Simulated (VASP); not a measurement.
The system is Re.

```
Re
1.0
     2.76080    0.00000    0.00000
    -1.38040    2.39092    0.00000
     0.00000    0.00000    4.45820
Re
2
Direct
  0.33333 0.66667 0.25000
  0.66667 0.33333 0.75000
```

```yaml
Program: VASP 6.6.1
Task: relaxation of cell and atoms
Functional: PBEsol
Potentials_or_basis: VASP PAW PBE potentials, release 64 (Re)
Cutoff: 600 eV
k_mesh: 18 × 18 × 10
Occupations: gaussian, width 0.1 eV
Spin: no spin polarisation
```

At the start: pressure -4.1 GPa; volume 14.71 Å³/atom.

Problem. How do energy, volume and symmetry change on relaxing?

Solution. Over 9 steps the energy falls by 2.0 meV/atom and the volume is 14.56 Å³/atom (-1.0 %); space group P6_3/mmc (No. 194, to 0.1 Å) before and after.

The path:
```
step  energy change (eV)  largest force (eV/Å)  pressure (GPa)  volume (Å³)
   1              0.0000                0.0000           -4.14        29.43
   2              0.0721                0.0000           19.90        27.84
   3             -0.0041                0.0000           -0.10        29.12
   4             -0.0041                0.0000            0.03        29.12
   5             -0.0041                0.0000           -0.14        29.13
   6             -0.0041                0.0000           -0.02        29.12
   7             -0.0041                0.0000            0.00        29.12
   8             -0.0041                0.0000            0.01        29.12
   9             -0.0041                0.0000           -0.01        29.12
```

Final structure:
```
Re
1.0
     2.75096    0.00000    0.00000
    -1.37548    2.38240    0.00000
     0.00000    0.00000    4.44299
Re
2
Direct
  0.33333 0.66667 0.25000
  0.66667 0.33333 0.75000
```

Caveat: the PAW data sets were made with another functional, which shifts forces and pressure a little.

The PBEsol cell relaxation behind this (2 atoms in its input) took 2.4 min of wall time on one MPI rank of Intel Xeon 6975P-C (Granite Rapids). Launch command: `mpirun -np 1 vasp_std > vasp.out`. The host was shared with other jobs.
